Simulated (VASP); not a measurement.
Input of a VASP 6.6.1 run:

The input POSCAR:

```
KTaO3
1.0
    3.9906153428     -0.0953389331     -0.0953389331
   -0.0953389331      3.9906153428     -0.0953389331
   -0.0953389331     -0.0953389331      3.9906153428
K Ta O
1 1 3
Direct
    0.5000000000      0.5000000000      0.5000000000
    0.0000000000      0.0000000000      0.0000000000
    0.5000000000      0.0000000000      0.0000000000
    0.0000000000      0.5000000000      0.0000000000
    0.0000000000      0.0000000000      0.5000000000
```

The input INCAR.step1:

```
SYSTEM = KTaO3
PREC = Accurate
ENCUT = 520
ISMEAR = 0
SIGMA = 0.05
LREAL = .FALSE.
LASPH = .TRUE.
NELM = 80
NBANDS = 27
GGA = PE
ALGO = Normal
EDIFF = 1E-4
LWAVE = .TRUE.
LCHARG = .FALSE.
```

INCAR.step2

```
SYSTEM = KTaO3
PREC = Accurate
ENCUT = 520
EDIFF = 1E-6
ISMEAR = 0
SIGMA = 0.05
LREAL = .FALSE.
LASPH = .TRUE.
NELM = 80
ALGO = Normal
ISIF = 2
LWAVE = .FALSE.
LCHARG = .FALSE.
METAGGA = R2SCAN
LMIXTAU = .TRUE.
NBANDS = 27
ISTART = 1
```

Contents of KPOINTS:

```
regular mesh
0
G
  6 6 6
  0 0 0
```

Potentials or basis: VASP PAW PBE potentials, release 64 (K_sv, Ta_pv, O).

Command:

```console
$ cat potpaw_PBE.64/K_sv/POTCAR potpaw_PBE.64/Ta_pv/POTCAR potpaw_PBE.64/O/POTCAR > POTCAR
$ cp INCAR.step1 INCAR
$ mpirun -np 1 vasp_std > vasp.out
$ cp INCAR.step2 INCAR
$ mpirun -np 1 vasp_std > vasp.out
```

Question: Estimate the band gap on the k mesh.

Answer: 2.34 eV (least direct gap 2.85 eV).

Question: Estimate the pressure.

Answer: 1.1 GPa.

Stress tensor (GPa, compression positive):
```
1.15 5.20 5.20
5.20 1.15 5.20
5.20 5.20 1.15
```

Caveat: the PAW data sets were made with another functional, which shifts forces and pressure a little; spin-orbit coupling is left out, which moves the levels of the heavy elements. A k mesh can miss the band edges.

The r2SCAN single point behind this (5 atoms in its input) took 85 s (wall time) on one MPI rank of Intel Xeon 6975P-C (Granite Rapids). The host was shared with other jobs, which can slow a run.
